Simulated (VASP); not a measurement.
# MoSe2 in VASP: single point with PBEsol

Aim: the single point of MoSe2 with PBEsol.

All numbers are computed with VASP 6.6.1; they aren't measurements. Logs are shortened: lines on timing, memory, paths and dates and some standing lists are left out, and cuts for length are marked.

## Step 1: The cell of the first run

The typed cell holds 12 atoms: a = 3.178 Å, b = 3.178 Å, c = 23.970 Å, α = 90.00°, β = 90.00°, γ = 120.00°.

## Step 2: Single point, PBEsol

The input, INCAR:

```
ALGO     = Normal         # electronic algorithm
EDIFF    = 1E-6           # SCF threshold, eV
ENCUT    = 500            # plane-wave cutoff, eV
GGA      = PS             # functional
GGA_COMPAT= F            
ISIF     = 2              # what is computed and relaxed
ISMEAR   = -1             # smearing method
LASPH    = T              # aspherical terms in the spheres
LCHARG   = F              # write CHGCAR
LREAL    = F              # projectors in reciprocal space
LWAVE    = F              # write WAVECAR
NBANDS   = 64             # bands
NELM     = 120            # most SCF steps
PREC     = Accurate       # precision mode
SIGMA    = 0.05           # smearing width, eV
```

The input, KPOINTS:

```
k-points
0
Gamma
  7 7 1
```

The input, POSCAR:

```
MoSe2
1.0
    3.1782820851      0.0000000000      0.0000000000
   -1.5891410426      2.7524730261      0.0000000000
    0.0000000000      0.0000000000     23.9696515981
Mo Se
4 8
Direct
    0.3333333333      0.6666666667      0.1249935549
    0.3333333333      0.6666666667      0.6249987115
    0.6666666667      0.3333333333      0.3750012885
    0.6666666667      0.3333333333      0.8750064451
    0.6666666667      0.3333333333      0.0550976625
    0.6666666667      0.3333333333      0.5550918232
    0.3333333333      0.6666666667      0.3050926184
    0.3333333333      0.6666666667      0.8051102856
    0.6666666667      0.3333333333      0.1948897144
    0.6666666667      0.3333333333      0.6949073816
    0.3333333333      0.6666666667      0.4449081768
    0.3333333333      0.6666666667      0.9449023375
```

Potentials or basis: VASP PAW PBE potentials, release 64 (Mo_sv, Se).

Launch:

```bash
cat potpaw_PBE.64/Mo_sv/POTCAR potpaw_PBE.64/Se/POTCAR > POTCAR
mpirun -np 1 vasp_std > vasp.out
```

OUTCAR:

```text
EDIFF = 1E-6
   ENCUT = 500
   GGA = PS
   ISIF = 2
   ISMEAR = -1
   LASPH = T
   LREAL = F
   NELM = 120
   PREC = Accurate

 ion  position               nearest neighbor table
   1  0.333  0.667  0.125-   5 2.48   5 2.48   5 2.48   9 2.48   9 2.48   9 2.48
   2  0.333  0.667  0.625-   6 2.48   6 2.48   6 2.48  10 2.48  10 2.48  10 2.48
   3  0.667  0.333  0.375-  11 2.48  11 2.48  11 2.48   7 2.48   7 2.48   7 2.48
   4  0.667  0.333  0.875-  12 2.48  12 2.48  12 2.48   8 2.48   8 2.48   8 2.48
   5  0.667  0.333  0.055-   1 2.48   1 2.48   1 2.48
   6  0.667  0.333  0.555-   2 2.48   2 2.48   2 2.48
   7  0.333  0.667  0.305-   3 2.48   3 2.48   3 2.48
   8  0.333  0.667  0.805-   4 2.48   4 2.48   4 2.48
   9  0.667  0.333  0.195-   1 2.48   1 2.48   1 2.48
  10  0.667  0.333  0.695-   2 2.48   2 2.48   2 2.48
  11  0.333  0.667  0.445-   3 2.48   3 2.48   3 2.48
  12  0.333  0.667  0.945-   4 2.48   4 2.48   4 2.48

  LATTYP: Found a hexagonal cell.
 ALAT       =     3.1782820851
 C/A-ratio  =     7.5417005024

  Lattice vectors:

 A1 = (   3.1782820851,   0.0000000000,   0.0000000000)
 A2 = (  -1.5891410426,   2.7524730261,   0.0000000000)
 A3 = (   0.0000000000,   0.0000000000,  23.9696515981)

Analysis of symmetry for initial positions (statically):
=====================================================================
 Subroutine PRICEL returns:
 Original cell was already a primitive cell.

 Routine SETGRP: Setting up the symmetry group for a
 hexagonal supercell.

 Subroutine GETGRP returns: Found 12 space group operations
 (whereof 12 operations were pure point group operations)
 out of a pool of 24 trial point group operations.

The static configuration has the point symmetry D_3d.

Analysis of symmetry for dynamics (positions and initial velocities):
=====================================================================
 Subroutine PRICEL returns:
 Original cell was already a primitive cell.

 Routine SETGRP: Setting up the symmetry group for a
 hexagonal supercell.

 Subroutine GETGRP returns: Found 12 space group operations
 (whereof 12 operations were pure point group operations)
 out of a pool of 24 trial point group operations.

The dynamic configuration has the point symmetry D_3d.

 Subroutine INISYM returns: Found 12 space group operations
 (whereof 12 operations are pure point group operations),
 and found     1 'primitive' translations

----------------------------------------------------------------------------------------

                                     Primitive cell

  volume of cell :     209.6898

  direct lattice vectors                    reciprocal lattice vectors
     3.178282085  0.000000000  0.000000000     0.314635383  0.181654823  0.000000000
    -1.589141043  2.752473026  0.000000000     0.000000000  0.363309646  0.000000000
     0.000000000  0.000000000 23.969651598     0.000000000  0.000000000  0.041719422

  length of vectors
     3.178282085  3.178282085 23.969651598     0.363309646  0.363309646  0.041719422

  position of ions in fractional coordinates (direct lattice)
     0.333333333  0.666666667  0.124993555
     0.333333333  0.666666667  0.624998711
     0.666666667  0.333333333  0.375001289
     0.666666667  0.333333333  0.875006445
     0.666666667  0.333333333  0.055097663
     0.666666667  0.333333333  0.555091823
     0.333333333  0.666666667  0.305092618
     0.333333333  0.666666667  0.805110286
     0.666666667  0.333333333  0.194889714
     0.666666667  0.333333333  0.694907382
     0.333333333  0.666666667  0.444908177
     0.333333333  0.666666667  0.944902337

  ion indices of the primitive-cell ions
   primitive index   ion index
                 1           1
                 2           2
                 3           3
                 4           4
                 5           5
                 6           6
                 7           7
                 8           8
                 9           9
                10          10
                11          11
                12          12

----------------------------------------------------------------------------------------

 KPOINTS: k-points

Automatic generation of k-mesh.
 Grid dimensions read from file:
 generate k-points for:    7    7    1

 Generating k-lattice:

  Cartesian coordinates                     Fractional coordinates (reciprocal lattice)
     0.044947912  0.025950689  0.000000000     0.142857143  0.000000000  0.000000000
     0.000000000  0.051901378  0.000000000     0.000000000  0.142857143  0.000000000
     0.000000000  0.000000000  0.041719422     0.000000000  0.000000000  1.000000000

  Length of vectors
     0.051901378  0.051901378  0.041719422

  Shift w.r.t. Gamma in fractional coordinates (k-lattice)
     0.000000000  0.000000000  0.000000000

 Subroutine IBZKPT returns following result:
 ===========================================

 Found      8 irreducible k-points:

 Following reciprocal coordinates:
            Coordinates               Weight
  0.000000  0.000000  0.000000      1.000000
  0.142857 -0.000000  0.000000      6.000000
  0.285714  0.000000  0.000000      6.000000
  0.428571  0.000000  0.000000      6.000000
  0.142857  0.142857  0.000000      6.000000
  0.285714  0.142857  0.000000     12.000000
  0.428571  0.142857  0.000000      6.000000
  0.285714  0.285714  0.000000      6.000000
   k-points           NKPTS =      8   k-points in BZ     NKDIM =      8   number of bands    NBANDS=     64
   number of dos      NEDOS =    301   number of ions     NIONS =     12
   total plane-waves  NPLWV = 103680
   dimension x,y,z NGX =    24 NGY =   24 NGZ =  180
   dimension x,y,z NGXF=    48 NGYF=   48 NGZF=  360
   ions per type =               4   8
   NGX,Y,Z   is equivalent  to a cutoff of  12.55, 12.55, 12.48 a.u.
   NGXF,Y,Z  is equivalent  to a cutoff of  25.11, 25.11, 24.97 a.u.
 SYSTEM =  unknown system
   PREC   = accura    normal or accurate (medium, high low for compatibility)
   ISTART =      0    job   : 0-new  1-cont  2-samecut
   ICHARG =      2    charge: 1-file 2-atom 10-const
   ISPIN  =      1    spin polarized calculation?
   LNONCOLLINEAR =      F non collinear calculations
   LSORBIT =      F    spin-orbit coupling
   LASPH  =      T    aspherical Exc in radial PAW
   ENCUT  =  500.0 eV  36.75 Ry    6.06 a.u.   5.79  5.79 43.70*2*pi/ulx,y,z
   NELM   =    120;   NELMIN=  2; NELMDL= -5     # of ELM steps
   EDIFF  = 0.1E-05   stopping-criterion for ELM
   LREAL  =      F    real-space projection
   EDIFFG = 0.1E-04   stopping-criterion for IOM
   NSW    =      0    number of steps for IOM
   IBRION =     -1    ionic relax: 0-MD 1-quasi-New 2-CG
   NFREE  =      0    steps in history (QN), initial steepest desc. (CG)
   ISIF   =      2    stress and relaxation
   ISYM   =      2    0-nonsym 1-usesym 2-fastsym
   POTIM  = 0.5000    time-step for ionic-motion
   TEBEG  =    0.0;   TEEND  =   0.0 temperature during run
   PSTRESS=    0.0 pullay stress
   NELECT =     104.0000    total number of electrons
   NUPDOWN=      -1.0000    fix difference up-down
   EMIN   =  10.00;   EMAX   =-10.00  energy-range for DOS
   EFERMI =   0.00;   METHOD = LEGACY
   ISMEAR =    -1;   SIGMA  =   0.05  broadening in eV -4-tet -1-fermi 0-gaus
   EFERMI_NEDOS =   21; number of points for ismear=-14 and -15
   IALGO  =     38    algorithm
   IMIX   =      4    mixing-type and parameters
     AMIX     =   0.40;   BMIX     =  1.00
     AMIX_MAG =   1.60;   BMIX_MAG =  1.00
  volume/ion in A,a.u.               =      17.47       117.92
  Fermi-wavevector in a.u.,A,eV,Ry     =   1.295866  2.448832 22.847849  1.679269
  Thomas-Fermi vector in A             =   2.427359
   LORBIT       =      0    0 simple, 1 ext, 2 COOP (PROOUT), +10 PAW based schemes
   GGA     = PS    functional components
   LHFCALC =     F    Hartree Fock is set to
   AEXX    =    0.0000 exact exchange contribution
   IVDW    =     0    specifies the selected vdW correction
   LEPSILON=     F    determine dielectric tensor
   LRPA    =     F    only Hartree local field effects (RPA)
 non-spin polarized calculation
  energy-cutoff  :      500.00
  volume of cell :      209.69
 maximum number of plane-waves:      5366
 NGX is ok and might be reduce to    24
   NGX = 11   NGY = 11   NGZ = 87

 number of electron     104.0000002 magnetization

 Free energy of the ion-electron system (eV)
  ---------------------------------------------------
  ext. energy  EPLUGINS =         0.00000000
  ---------------------------------------------------
  free energy    TOTEN  =       -85.71384683 eV

  energy without entropy =      -85.71344161  energy(sigma->0) =      -85.71364422

 E-fermi :   8.5753     XC(G=0): -11.6830

 val. band max:        8.3467019159   @ k =   0.0000   0.0000   0.0000
 cond. band min:       8.9226053444   @ k =   0.1429   0.1429   0.0000
 fundamental gap:      0.5759034285
 Fermi energy:         8.5753452423

 k-point     1 :       0.0000    0.0000    0.0000
  band No.  band energies     occupation
      1     -52.8867      2.00000
      2     -52.8867      2.00000
      3     -52.8862      2.00000
      4     -52.8862      2.00000
      5     -27.1660      2.00000
      6     -27.1658      2.00000
[... 56 lines left out ...]
     63      11.2050      0.00000
     64      11.2053      0.00000

 k-point     2 :       0.1429   -0.0000    0.0000
  band No.  band energies     occupation
      1     -52.8793      2.00000
      2     -52.8793      2.00000
      3     -52.8787      2.00000
      4     -52.8787      2.00000
      5     -27.1500      2.00000
      6     -27.1499      2.00000
[... 391 lines left out ...]
     63      10.9926      0.00000
     64      11.2637      0.00000

 k-point     8 :       0.2857    0.2857    0.0000
  band No.  band energies     occupation
      1     -52.8437      2.00000
      2     -52.8437      2.00000
      3     -52.8432      2.00000
      4     -52.8432      2.00000
      5     -27.1678      2.00000
      6     -27.1678      2.00000
[... 56 lines left out ...]
     63      10.9810      0.00000
     64      11.1342      0.00000

------------------------ aborting loop because EDIFF is reached ----------------------------------------

  FORCE on cell =-STRESS in cart. coord.  units (eV):
  Direction    XX          YY          ZZ          XY          YZ          ZX
  --------------------------------------------------------------------------------------
  -------------------------------------------------------------------------------------
  Total       13.6211180     13.6211180     13.8504977     -0.0000000      0.0000000      0.0000000
  in kB      104.0749248    104.0749248    105.8275467     -0.0000000      0.0000000      0.0000000
  external PRESSURE =     104.6591321 kB  Pullay stress =       0.0000000 kB

 VOLUME and BASIS-vectors are now :
 -----------------------------------------------------------------------------
  energy-cutoff  :      500.00
  volume of cell :      209.69
      direct lattice vectors                 reciprocal lattice vectors
     3.178282085  0.000000000  0.000000000     0.314635383  0.181654823  0.000000000
    -1.589141043  2.752473026  0.000000000     0.000000000  0.363309646  0.000000000
     0.000000000  0.000000000 23.969651598     0.000000000  0.000000000  0.041719422

 POSITION                                       TOTAL-FORCE (eV/Angst)
 -----------------------------------------------------------------------------------
     -0.00000      1.83498      2.99605         0.000000      0.000000      0.000239
     -0.00000      1.83498     14.98100         0.000000     -0.000000      0.000834
      1.58914      0.91749      8.98865        -0.000000      0.000000     -0.000834
      1.58914      0.91749     20.97360        -0.000000     -0.000000     -0.000239
      1.58914      0.91749      1.32067        -0.000000      0.000000     -0.055607
      1.58914      0.91749     13.30536        -0.000000      0.000000     -0.050593
     -0.00000      1.83498      7.31296        -0.000000     -0.000000     -0.050551
     -0.00000      1.83498     19.29821        -0.000000     -0.000000     -0.055935
      1.58914      0.91749      4.67144        -0.000000     -0.000000      0.055935
      1.58914      0.91749     16.65669        -0.000000     -0.000000      0.050551
     -0.00000      1.83498     10.66429        -0.000000      0.000000      0.050593
     -0.00000      1.83498     22.64898        -0.000000     -0.000000      0.055607
 -----------------------------------------------------------------------------------
    total drift:                                0.000000     -0.000000      0.000000

  FREE ENERGIE OF THE ION-ELECTRON SYSTEM (eV)
  ---------------------------------------------------
  free  energy   TOTEN  =       -85.7138468253 eV

  energy  without entropy=      -85.7134416079  energy(sigma->0) =      -85.71364422
```

Wall time 2.5 min (1 thread of Intel Xeon 6975P-C, shared host); peak memory 0.34 GiB.

What came out:

| Quantity | Value |
| --- | --- |
| Free energy | -85.7138 eV |
| Pressure | 10.5 GPa |
| Largest force | 0.056 eV/Å |
| Band gap on the k mesh | 0.58 eV |

Forces on the atoms (eV/Å):
```
Mo   0.000  0.000  0.000
Mo   0.000  0.000  0.001
Mo   0.000  0.000 -0.001
Mo   0.000  0.000  0.000
Se   0.000  0.000 -0.056
Se   0.000  0.000 -0.051
Se   0.000  0.000 -0.051
Se   0.000  0.000 -0.056
Se   0.000  0.000  0.056
Se   0.000  0.000  0.051
Se   0.000  0.000  0.051
Se   0.000  0.000  0.056
```

Stress tensor (GPa, compression positive):
```
10.41  0.00  0.00
 0.00 10.41  0.00
 0.00  0.00 10.58
```

Caveat: the PAW data sets were made with another functional, which shifts forces and pressure a little. A k mesh can miss the band edges.
